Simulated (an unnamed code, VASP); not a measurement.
## CS2: VASP beside the unnamed code

Contents of INCAR:

```
ALGO = Normal
EDIFF = 1E-6
ENCUT = 520
GGA = PE
ISIF = 2
ISMEAR = -1
LASPH = True
LCHARG = False
LREAL = False
LWAVE = False
NBANDS = 25
NELM = 80
PREC = Accurate
SIGMA = 0.05
```

File KPOINTS:

```
k-points
0
Gamma
  5 5 3
```

File POSCAR:

```
CS2
1.0
    3.7187037600     -3.0542002800      0.0000000000
    3.7187037600      3.0542002800      0.0000000000
    0.0000000000      0.0000000000      9.8512570000
S C
4 2
Direct
    0.1815210000      0.8184790000      0.8868670000
    0.3184790000      0.6815210000      0.3868670000
    0.6815210000      0.3184790000      0.6131330000
    0.8184790000      0.1815210000      0.1131330000
    0.5000000000      0.5000000000      0.5000000000
    0.0000000000      0.0000000000      0.0000000000
```

File input.yaml:

```yaml
crystal:
  lattice:
    - [3.71870376, -3.05420028, 0.0]
    - [3.71870376, 3.05420028, 0.0]
    - [0.0, 0.0, 9.851257]
  atoms:
    - { symbol: S, position: [0.181521, 0.818479, 0.886867] }
    - { symbol: S, position: [0.318479, 0.681521, 0.386867] }
    - { symbol: S, position: [0.681521, 0.318479, 0.613133] }
    - { symbol: S, position: [0.818479, 0.181521, 0.113133] }
    - { symbol: C, position: [0.5, 0.5, 0.5] }
    - { symbol: C, position: [0.0, 0.0, 0.0] }
hamiltonian:
  xc: pbe
  pseudopotentials: { kind: paw }
kpoints:
  mp_grid: { grid: [5, 5, 3] }
scf:
  occupations: { method: fermi_dirac, width: 0.05 }
output:
  forces: true
  stress: true
  eigenvalues: true
  write_density: true
  write_potential: true
  elf: true
  volumetric_format: npy
```

Alike in both runs: task single point; functional PBE; k mesh 5 × 5 × 3; occupations fermi-dirac, width 0.05 eV; no spin polarisation.

|  | VASP | unnamed code |
| --- | --- | --- |
| version | VASP 6.6.1 | unnamed code |
| potentials or method | VASP PAW PBE potentials, release 64 (S, C) | unnamed-code PAW |
| plane-wave cutoff (eV) | 520 | 420 |
| valence electrons in the cell | 32 | 32 |

|  | VASP | unnamed code | unnamed code less VASP |
| --- | --- | --- | --- |
| gap on the k mesh at the Fermi level (eV) | 3.43 | 3.41 | -0.016 |
| least direct gap on the mesh (eV) | 3.43 | 3.41 | -0.016 |
| pressure (GPa) | -1.1 | -0.8 | +0.38 |
| traceless stress, the component that is largest in VASP (GPa) | 1.12 | 0.77 | -0.351 |
| rms of the force components (eV/Å) | 0.349 | 0.240 | -0.1092 |

Atom by atom the forces differ by 0.109 eV/Å (rms over components).

Noted on the unnamed code's run: odd divisions of the mesh miss points on the zone boundary, where band edges often lie, so the gap on the mesh can be too wide.

Time and hardware:

|  | VASP | unnamed code |
| --- | --- | --- |
| wall time | not given | 3.9 s |
| run on | 1 core | 2 threads |
| processor | Intel Xeon Platinum 8559C (Emerald Rapids) | Arm Neoverse V1 |
| launch command | `mpirun -np 1 vasp_std > vasp.out` | `dft run input.yaml --threads 2 --pin off --max-ram 5632MiB --backend cpu --events-out ev --progress --plain --runs-dir out` |

Each time is that of a single run on a host shared with other jobs, which can slow it. A time includes anything else that the run computed. The unnamed code was a development build. These times show the scale of the cost.
